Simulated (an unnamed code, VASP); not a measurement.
# Two plane-wave programs on GdHO2

```
CELL_PARAMETERS angstrom
4.31001 0.00000 0.00505
0.00000 3.67653 0.00000
-1.93416 0.00000 5.71603
ATOMIC_POSITIONS crystal
Gd 0.33280 0.75000 0.19049
Gd 0.66720 0.25000 0.80951
H 0.98572 0.75000 0.57390
H 0.01428 0.25000 0.42610
O 0.76425 0.75000 0.04719
O 0.23575 0.25000 0.95281
O 0.75423 0.75000 0.56068
O 0.24577 0.25000 0.43932
```

Alike in both runs: functional PBEsol; k mesh 6 × 6 × 4; occupations gaussian, width 0.02 eV; collinear spin.

The unnamed code relaxed the structure, and its values are those at the end. VASP's run is a single point on that final structure, the one shown.

|  | VASP | unnamed code |
| --- | --- | --- |
| version | VASP 6.6.1 | unnamed code |
| potentials or method | VASP PAW PBE potentials, release 64 (Gd, H, O), cutoff 520 eV | scalar-relativistic, plane waves, PAW |
| valence electrons in the cell | 62 | 62 |

|  | VASP | unnamed code | unnamed code less VASP |
| --- | --- | --- | --- |
| gap on the k mesh at the Fermi level (eV) | 3.13 | 3.11 | -0.019 |
| least direct gap on the mesh (eV) | 3.16 | 3.14 | -0.022 |
| pressure (GPa) | 0.2 | 0.0 | -0.24 |
| rms of the force components (eV/Å) | 0.054 | 0.001 | -0.0531 |
| net moment per atom (μB) | 1.75 | 1.75 | 0.000 |

VASP's potentials were made for PBE, not for PBEsol.

Spin-orbit coupling is off throughout.

How long it took:

- unnamed code: 90 s of wall time on 8 threads of an Arm Neoverse N1, started by `dft run input.yaml --threads 8 --pin off --max-ram 14336MiB --backend cpu --events-out ev --progress --plain --runs-dir out`.

Each time is that of a single run on a shared host, so it is rough. The unnamed code's time covers its whole relaxation, of 10 steps. The unnamed code was a development build.
